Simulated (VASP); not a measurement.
# Si16Ge (a cell with a defect) in VASP: relaxation of the atoms with PBE

Aim: the relaxation of the atoms of Si16Ge (a cell with a defect) with PBE.

Program: VASP 6.6.1. These are calculated values, not measurements. Logs are shortened: lines on timing, memory, paths and dates and some standing lists are left out, and cuts for length are marked.

## (1) The cell of the first run

The cell holds a defect, 17 atoms: a = 7.679 Å, b = 7.679 Å, c = 7.679 Å, α = 60.00°, β = 60.00°, γ = 60.00°.

## (2) Relaxation of the atoms, PBE

Input file INCAR:

```
ALGO = Normal
EDIFF = 1E-6
EDIFFG = -0.03
ENCUT = 520
GGA = PE
IBRION = 2
ISIF = 2
ISMEAR = 0
LASPH = True
LCHARG = False
LREAL = Auto
LWAVE = False
NELM = 100
NSW = 80
PREC = Accurate
SIGMA = 0.02
```

Input file KPOINTS:

```
k-points
0
Gamma
  2 2 2
```

Input file POSCAR:

```
Si16Ge
1.0
    0.0000000000      5.4300000000      5.4300000000
    5.4300000000      0.0000000000      5.4300000000
    5.4300000000      5.4300000000      0.0000000000
Si Ge
16 1
Direct
    0.0000000000      0.0000000000      0.0000000000
    0.1250000000      0.1250000000      0.1250000000
    0.0000000000      0.0000000000      0.5000000000
    0.1250000000      0.1250000000      0.6250000000
    0.0000000000      0.5000000000      0.0000000000
    0.1250000000      0.6250000000      0.1250000000
    0.0000000000      0.5000000000      0.5000000000
    0.1250000000      0.6250000000      0.6250000000
    0.5000000000      0.0000000000      0.0000000000
    0.6250000000      0.1250000000      0.1250000000
    0.5000000000      0.0000000000      0.5000000000
    0.6250000000      0.1250000000      0.6250000000
    0.5000000000      0.5000000000      0.0000000000
    0.6250000000      0.6250000000      0.1250000000
    0.5000000000      0.5000000000      0.5000000000
    0.6250000000      0.6250000000      0.6250000000
    0.3049775300      0.3210875100      0.8084611700
```

Potentials or basis: VASP PAW PBE potentials, release 64 (Si, Ge_d).

Command:

```
$ cat potpaw_PBE.64/Si/POTCAR potpaw_PBE.64/Ge_d/POTCAR > POTCAR
$ mpirun -np 1 vasp_std > vasp.out
```

OUTCAR:

```text
EDIFF = 1E-6
   EDIFFG = -0.03
   ENCUT = 520
   GGA = PE
   IBRION = 2
   ISIF = 2
   ISMEAR = 0
   LASPH = True
   LREAL = Auto
   NELM = 100
   NSW = 80
   PREC = Accurate

 ion  position               nearest neighbor table
   1  0.000  0.000  0.000-   2 2.35   4 2.35   6 2.35  10 2.35
   2  0.125  0.125  0.125-  17 2.27   3 2.35   5 2.35   9 2.35   1 2.35
   3  0.000  0.000  0.500-   2 2.35   4 2.35   8 2.35  12 2.35
   4  0.125  0.125  0.625-   1 2.35   3 2.35   7 2.35  11 2.35
   5  0.000  0.500  0.000-  17 2.21   6 2.35   8 2.35  14 2.35   2 2.35
   6  0.125  0.625  0.125-   1 2.35   5 2.35   7 2.35  13 2.35
   7  0.000  0.500  0.500-   4 2.35   6 2.35   8 2.35  16 2.35
   8  0.125  0.625  0.625-  17 2.19   5 2.35   7 2.35  15 2.35   3 2.35
   9  0.500  0.000  0.000-  17 2.32  10 2.35  12 2.35  14 2.35   2 2.35
  10  0.625  0.125  0.125-   1 2.35   9 2.35  11 2.35  13 2.35
  11  0.500  0.000  0.500-   4 2.35  10 2.35  12 2.35  16 2.35
  12  0.625  0.125  0.625-  17 2.29   9 2.35  11 2.35  15 2.35   3 2.35
  13  0.500  0.500  0.000-   6 2.35  10 2.35  14 2.35  16 2.35
  14  0.625  0.625  0.125-   5 2.35   9 2.35  13 2.35  15 2.35
  15  0.500  0.500  0.500-  17 2.24  12 2.35  14 2.35  16 2.35   8 2.35
  16  0.625  0.625  0.625-   7 2.35  11 2.35  13 2.35  15 2.35
  17  0.305  0.321  0.808-   8 2.19   5 2.21  15 2.24   2 2.27  12 2.29   9 2.32

  LATTYP: Found a face centered cubic cell.
 ALAT       =    10.8600000000

  Lattice vectors:

 A1 = (   0.0000000000,   5.4300000000,   5.4300000000)
 A2 = (   5.4300000000,   0.0000000000,   5.4300000000)
 A3 = (   5.4300000000,   5.4300000000,   0.0000000000)

Analysis of symmetry for initial positions (statically):
=====================================================================
 Subroutine PRICEL returns:
 Original cell was already a primitive cell.

 Routine SETGRP: Setting up the symmetry group for a
 face centered cubic supercell.

 Subroutine GETGRP returns: Found  1 space group operations
 (whereof  1 operations were pure point group operations)
 out of a pool of 48 trial point group operations.

The static configuration has the point symmetry C_1 .

Analysis of symmetry for dynamics (positions and initial velocities):
=====================================================================
 Subroutine PRICEL returns:
 Original cell was already a primitive cell.

 Routine SETGRP: Setting up the symmetry group for a
 face centered cubic supercell.

 Subroutine GETGRP returns: Found  1 space group operations
 (whereof  1 operations were pure point group operations)
 out of a pool of 48 trial point group operations.

The dynamic configuration has the point symmetry C_1 .

 Subroutine INISYM returns: Found  1 space group operations
 (whereof  1 operations are pure point group operations),
 and found     1 'primitive' translations

----------------------------------------------------------------------------------------

                                     Primitive cell

  volume of cell :     320.2060

  direct lattice vectors                    reciprocal lattice vectors
     0.000000000  5.430000000  5.430000000    -0.092081031  0.092081031  0.092081031
     5.430000000  0.000000000  5.430000000     0.092081031 -0.092081031  0.092081031
     5.430000000  5.430000000  0.000000000     0.092081031  0.092081031 -0.092081031

  length of vectors
     7.679179644  7.679179644  7.679179644     0.159489025  0.159489025  0.159489025

  position of ions in fractional coordinates (direct lattice)
     0.000000000  0.000000000  0.000000000
     0.125000000  0.125000000  0.125000000
     0.000000000  0.000000000  0.500000000
     0.125000000  0.125000000  0.625000000
     0.000000000  0.500000000  0.000000000
     0.125000000  0.625000000  0.125000000
[... 9 lines left out ...]
     0.625000000  0.625000000  0.625000000
     0.304977530  0.321087510  0.808461170

  ion indices of the primitive-cell ions
   primitive index   ion index
                 1           1
                 2           2
                 3           3
                 4           4
                 5           5
                 6           6
[... 9 lines left out ...]
                16          16
                17          17

----------------------------------------------------------------------------------------

 KPOINTS: k-points

Automatic generation of k-mesh.
 Grid dimensions read from file:
 generate k-points for:    2    2    2

 Generating k-lattice:

  Cartesian coordinates                     Fractional coordinates (reciprocal lattice)
    -0.046040516  0.046040516  0.046040516     0.500000000  0.000000000  0.000000000
     0.046040516 -0.046040516  0.046040516     0.000000000  0.500000000  0.000000000
     0.046040516  0.046040516 -0.046040516     0.000000000  0.000000000  0.500000000

  Length of vectors
     0.079744512  0.079744512  0.079744512

  Shift w.r.t. Gamma in fractional coordinates (k-lattice)
     0.000000000  0.000000000  0.000000000

 Subroutine IBZKPT returns following result:
 ===========================================

 Found      8 irreducible k-points:

 Following reciprocal coordinates:
            Coordinates               Weight
  0.000000  0.000000  0.000000      1.000000
  0.500000  0.000000  0.000000      1.000000
  0.000000  0.500000  0.000000      1.000000
  0.000000  0.000000  0.500000      1.000000
  0.500000  0.500000  0.500000      1.000000
  0.500000  0.500000  0.000000      1.000000
  0.000000  0.500000  0.500000      1.000000
  0.500000  0.000000  0.500000      1.000000
   k-points           NKPTS =      8   k-points in BZ     NKDIM =      8   number of bands    NBANDS=     48
   number of dos      NEDOS =    301   number of ions     NIONS =     17
   total plane-waves  NPLWV = 216000
   dimension x,y,z NGX =    60 NGY =   60 NGZ =   60
   dimension x,y,z NGXF=   120 NGYF=  120 NGZF=  120
   ions per type =              16   1
   NGX,Y,Z   is equivalent  to a cutoff of  12.99, 12.99, 12.99 a.u.
   NGXF,Y,Z  is equivalent  to a cutoff of  25.98, 25.98, 25.98 a.u.
 SYSTEM =  unknown system
   PREC   = accura    normal or accurate (medium, high low for compatibility)
   ISTART =      0    job   : 0-new  1-cont  2-samecut
   ICHARG =      2    charge: 1-file 2-atom 10-const
   ISPIN  =      1    spin polarized calculation?
   LNONCOLLINEAR =      F non collinear calculations
   LSORBIT =      F    spin-orbit coupling
   LASPH  =      T    aspherical Exc in radial PAW
   ENCUT  =  520.0 eV  38.22 Ry    6.18 a.u.  14.28 14.28 14.28*2*pi/ulx,y,z
   NELM   =    100;   NELMIN=  2; NELMDL= -5     # of ELM steps
   EDIFF  = 0.1E-05   stopping-criterion for ELM
   LREAL  =      T    real-space projection
   EDIFFG = -.3E-01   stopping-criterion for IOM
   NSW    =     80    number of steps for IOM
   IBRION =      2    ionic relax: 0-MD 1-quasi-New 2-CG
   NFREE  =      1    steps in history (QN), initial steepest desc. (CG)
   ISIF   =      2    stress and relaxation
   ISYM   =      2    0-nonsym 1-usesym 2-fastsym
   POTIM  = 0.5000    time-step for ionic-motion
   TEBEG  =    0.0;   TEEND  =   0.0 temperature during run
   PSTRESS=    0.0 pullay stress
   NELECT =      78.0000    total number of electrons
   NUPDOWN=      -1.0000    fix difference up-down
   EMIN   =  10.00;   EMAX   =-10.00  energy-range for DOS
   EFERMI =   0.00;   METHOD = LEGACY
   ISMEAR =     0;   SIGMA  =   0.02  broadening in eV -4-tet -1-fermi 0-gaus
   EFERMI_NEDOS =   21; number of points for ismear=-14 and -15
   IALGO  =     38    algorithm
   IMIX   =      4    mixing-type and parameters
     AMIX     =   0.40;   BMIX     =  1.00
     AMIX_MAG =   1.60;   BMIX_MAG =  1.00
  volume/ion in A,a.u.               =      18.84       127.11
  Fermi-wavevector in a.u.,A,eV,Ry     =   1.022421  1.932096 14.222785  1.045345
  Thomas-Fermi vector in A             =   2.156100
   LORBIT       =      0    0 simple, 1 ext, 2 COOP (PROOUT), +10 PAW based schemes
   GGA     = PE    functional components
   LHFCALC =     F    Hartree Fock is set to
   AEXX    =    0.0000 exact exchange contribution
   IVDW    =     0    specifies the selected vdW correction
   LEPSILON=     F    determine dielectric tensor
   LRPA    =     F    only Hartree local field effects (RPA)
 conjugate gradient relaxation of ions
 non-spin polarized calculation
 Gauss-broadening in eV      SIGMA  =   0.02
  energy-cutoff  :      520.00
  volume of cell :      320.21
 maximum number of plane-waves:      8646
 NGX is ok and might be reduce to    60

--------------------------------------- Ionic step        1  -------------------------------------------

 number of electron      78.0000005 magnetization

 Free energy of the ion-electron system (eV)
  ---------------------------------------------------
  ext. energy  EPLUGINS =         0.00000000
  ---------------------------------------------------
  free energy    TOTEN  =       -84.73631276 eV

  energy without entropy =      -84.73252248  energy(sigma->0) =      -84.73441762

------------------------ aborting loop because EDIFF is reached ----------------------------------------

  FORCE on cell =-STRESS in cart. coord.  units (eV):
  Direction    XX          YY          ZZ          XY          YZ          ZX
  --------------------------------------------------------------------------------------
  -------------------------------------------------------------------------------------
  Total       19.4014374     19.3424225     19.3392170     -6.0701441     -6.0911369     -6.1365405
  in kB       97.0766998     96.7814140     96.7653751    -30.3724690    -30.4775082    -30.7046888
  external PRESSURE =      96.8744963 kB  Pullay stress =       0.0000000 kB
[... 134 lines left out ...]
  FREE ENERGIE OF THE ION-ELECTRON SYSTEM (eV)
  ---------------------------------------------------
  free  energy   TOTEN  =       -85.8854111166 eV

  energy  without entropy=      -85.8826144760  energy(sigma->0) =      -85.88401280

[... ionic steps 4 to 20 ...]

--------------------------------------- Ionic step       21  -------------------------------------------

 number of electron      78.0000002 magnetization

------------------------ aborting loop because EDIFF is reached ----------------------------------------

  FORCE on cell =-STRESS in cart. coord.  units (eV):
  Direction    XX          YY          ZZ          XY          YZ          ZX
  --------------------------------------------------------------------------------------
  -------------------------------------------------------------------------------------
  Total       11.2138137     11.1046737     11.2069455     -1.3092481     -1.3012538     -1.4157636
  in kB       56.1092460     55.5631552     56.0748805     -6.5509314     -6.5109315     -7.0838903
  external PRESSURE =      55.9157606 kB  Pullay stress =       0.0000000 kB
[... 87 lines left out ...]
  energy  without entropy=      -86.3567672035  energy(sigma->0) =      -86.35676722

--------------------------------------- Ionic step       23  -------------------------------------------

 number of electron      78.0000001 magnetization

 Free energy of the ion-electron system (eV)
  ---------------------------------------------------
  ext. energy  EPLUGINS =         0.00000000
  ---------------------------------------------------
  free energy    TOTEN  =       -86.35698062 eV

  energy without entropy =      -86.35698056  energy(sigma->0) =      -86.35698059

 E-fermi :   6.6506     XC(G=0):  -9.7711

 val. band max:        6.5850252319   @ k =   0.5000   0.5000   0.5000
 cond. band min:       6.7163496201   @ k =   0.0000   0.0000   0.0000
 fundamental gap:      0.1313243882
 Fermi energy:         6.6506225836

 k-point     1 :       0.0000    0.0000    0.0000
  band No.  band energies     occupation
      1     -17.9176      2.00000
      2     -17.9171      2.00000
      3     -17.7869      2.00000
      4     -17.7868      2.00000
      5     -17.7812      2.00000
      6      -6.3463      2.00000
[... 441 lines left out ...]
  FREE ENERGIE OF THE ION-ELECTRON SYSTEM (eV)
  ---------------------------------------------------
  free  energy   TOTEN  =       -86.3569806217 eV

  energy  without entropy=      -86.3569805614  energy(sigma->0) =      -86.35698059

 reached required accuracy - stopping structural energy minimisation
```

Run time: 76 min. Hardware: 1 thread of Oxide Virtual Turin-like, shared host; peak memory 0.52 GiB.

Results:

```
Free energy                  : -86.3570 eV
Energy gained by relaxing    : 95.3 meV/atom
Ionic steps                  : 23
Pressure after relaxing      : 5.6 GPa
Largest force after relaxing : 0.020 eV/Å
Band gap on the k mesh       : 0.13 eV
```

Forces on the atoms (eV/Å):
```
Si   0.002  0.000 -0.001
Si   0.013  0.003  0.003
Si   0.007  0.014  0.006
Si   0.000  0.009  0.003
Si   0.004  0.001 -0.009
Si   0.001 -0.007 -0.008
Si   0.013  0.001  0.013
Si   0.001  0.007  0.000
Si  -0.009 -0.017 -0.007
Si   0.000  0.000 -0.001
Si  -0.001 -0.003 -0.001
Si   0.004  0.005  0.014
Si  -0.010  0.003 -0.008
Si  -0.006 -0.018 -0.007
Si  -0.011  0.001  0.002
Si  -0.006 -0.005  0.001
Ge  -0.001  0.004  0.000
```

Step by step:
| step | energy change (eV) | largest force (eV/Å) | pressure (GPa) |
| --- | --- | --- | --- |
| 1 | 0.0000 | 3.7515 | 9.69 |
| 2 | -1.1292 | 1.1667 | 7.85 |
| 3 | -1.1491 | 0.9706 | 7.89 |
| 4 | -1.2774 | 0.5434 | 7.64 |
| 5 | -1.2778 | 0.5489 | 7.62 |
| 6 | -1.3339 | 0.4034 | 7.48 |
| 7 | -1.3488 | 0.3323 | 7.37 |
| 8 | -1.3986 | 0.2731 | 7.25 |
| 9 | -1.4720 | 0.6898 | 6.91 |
| 10 | -1.5053 | 0.5810 | 6.79 |
| 11 | -1.5678 | 0.2587 | 6.43 |
| 12 | -1.5317 | 0.7457 | 5.70 |
| 13 | -1.5796 | 0.2734 | 6.20 |
| 14 | -1.5949 | 0.1709 | 6.05 |
| 15 | -1.5998 | 0.2543 | 5.89 |
| 16 | -1.6062 | 0.1907 | 5.83 |
| 17 | -1.6108 | 0.2557 | 5.65 |
| 18 | -1.6123 | 0.2095 | 5.72 |
| 19 | -1.6182 | 0.0946 | 5.65 |
| 20 | -1.6190 | 0.0755 | 5.62 |
| 21 | -1.6203 | 0.0374 | 5.59 |
| 22 | -1.6205 | 0.0404 | 5.58 |
| 23 | -1.6207 | 0.0203 | 5.57 |

Final structure:
```xyz
17
Lattice="0.0000 5.4300 5.4300 5.4300 0.0000 5.4300 5.4300 5.4300 0.0000" Properties=species:S:1:pos:R:3 pbc="T T T"
Si    5.5138    5.5093   10.8314
Si    1.4759    1.4734    1.2229
Si    2.9624    2.9550    0.2461
Si    4.3369    4.3321    1.6207
Si    2.8405    5.3105    8.0318
Si    4.0960    1.2717    3.9911
Si    5.5122    8.1113    8.2261
Si    6.9073    3.9304    4.1915
Si    5.3174    2.8398    8.0311
Si    1.2784    4.0921    3.9923
Si    8.1175    5.5094    8.2278
Si    3.9390    6.9030    4.1898
Si    7.8976    7.8911    5.1813
Si    3.8386    3.8353    6.5525
Si    5.3181    5.3104    5.5547
Si    6.7073    6.7017    6.8099
Ge    6.0946    6.0893    3.3785
```

Caveat: the k points lie up to 0.50 Å⁻¹ apart.
